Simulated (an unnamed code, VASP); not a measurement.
One calculation of Ti3H, two programs

```
CELL_PARAMETERS angstrom
2.81935 0.00000 0.00000
-0.93978 2.65811 0.00000
0.00000 0.00000 21.32597
ATOMIC_POSITIONS crystal
Ti 0.50000 0.50000 0.18756
Ti 0.00000 0.00000 0.28927
Ti 0.50000 0.50000 0.39041
H 0.66667 0.66667 0.48748
```

Alike in both runs: task single point; functional PBE; k mesh 10 × 10 × 1; occupations gaussian, width 0.1 eV; no spin polarisation.

|  | VASP | unnamed code |
| --- | --- | --- |
| version | VASP 6.6.1 | unnamed code |
| potentials or method | VASP PAW PBE potentials, release 64 (Ti_sv, H) | scalar-relativistic, plane waves, PAW |
| plane-wave cutoff (eV) | 520 | 420 |
| valence electrons in the cell | 37 | 37 |

|  | VASP | unnamed code | unnamed code less VASP |
| --- | --- | --- | --- |
| gap on the k mesh at the Fermi level (eV) | none | none | - |
| rms of the force components (eV/Å) | 0.734 | 0.735 | +0.0015 |
| work function, face that differs most (eV) | 4.31 | 4.31 | +0.003 |

Atom by atom the forces differ by 0.005 eV/Å (rms over components). A gap of «none» marks a metal or a gap that the smearing closes. With one functional, cell and mesh, what is left measures potentials, basis and numerics. The unnamed code's warnings: xc potential rough in thin density.

Run times:

- unnamed code: 10 s of wall time on 1 thread of an Intel Xeon Platinum 8488C (Sapphire Rapids), started by `dft run input.yaml --threads 1 --pin off --max-ram 3072MiB --backend cpu --events-out ev --progress --plain --runs-dir out`.

Each time is that of a single run on a host shared with other jobs, which can slow it. A time includes anything else that the run computed. The unnamed code was a development build. These times show the scale of the cost.
